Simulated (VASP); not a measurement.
AcS2, 3 atoms in the cell. It takes space group Fm-3m (No. 225, cubic). The conventional cell has a = 6.929 Å, b = 6.929 Å, c = 6.929 Å, α = 90.00°, β = 90.00°, γ = 90.00°. Within 4.0 Å of Ac (site symmetry m-3m) lie 8 S at 3.00 Å. S (site symmetry -43m) has 4 Ac at 3.00 Å and 6 S at 3.46 Å within 4.0 Å. 

```yaml
Program: VASP 6.6.1
Task: single point
Functional: PBEsol
Potentials_or_basis: VASP PAW PBE potentials, release 64 (Ac, S)
Cutoff: 500 eV
k_mesh: 4 × 4 × 4
Occupations: gaussian, width 0.05 eV
Spin: no spin polarisation
Dipole_correction: no
Further_INCAR_settings: ALGO = Normal; EDIFF = 1e-06; NBANDS = 18
```

Potentials or basis: VASP PAW PBE potentials, release 64 (Ac, S).

The run is started by

```bash
$ cat potpaw_PBE.64/Ac/POTCAR potpaw_PBE.64/S/POTCAR > POTCAR
$ mpirun -np 1 vasp_std > vasp.out
```

Hardware: 1 thread of Intel Xeon 8259CL (shared host).

**Question.** How long does it take, and how much memory?

**Answer.** Run time: 39 s on 1 thread of Intel Xeon 8259CL, on a shared host, peak memory 0.21 GiB. Counts: scf iterations 14, k points 8.
